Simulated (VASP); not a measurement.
# MgO: single point with LDA

Crystal: MgO.

```
Mg O
1.0
     0.00000    2.01463    2.01463
     2.01463    0.00000    2.01463
     2.01463    2.01463    0.00000
Mg O
1 1
Direct
  0.00000 0.00000 0.00000
  0.50000 0.50000 0.50000
```

- Program: VASP 6.6.1
- Task: single point
- Functional: LDA
- Potentials or basis: VASP PAW LDA potentials, release 64 (Mg_sv, O)
- Cutoff: 840 eV
- k mesh: 10 × 10 × 10
- Occupations: gaussian, width 0.01 eV
- Spin: no spin polarisation

| Property | Result |
| --- | --- |
| Pressure | 21.1 GPa |
| Band gap on the k mesh | 6.07 eV |

Levels at points of the mesh, in eV from the valence-band top:
```tsv
k point	band 5	band 6	band 7	band 8	band 9	band 10	band 11	band 12
(0.00, 0.00, 0.00)	-17.73	0.00	0.00	0.00	6.07	16.25	16.25	16.25
(0.50, 0.00, 0.00)	-15.95	-5.32	-0.84	-0.84	8.60	13.95	17.40	17.40
(0.50, 0.50, 0.00)	-15.71	-4.69	-1.56	-1.56	8.99	11.24	14.35	20.74
```

Run time: 16 s on 1 thread of Intel(R) Xeon(R) Platinum 8259CL CPU @ 2.50GHz (Skylake/Cascade Lake), with other jobs on the host, peak memory 0.15 GiB.

Caveat: the cell stands under pressure.
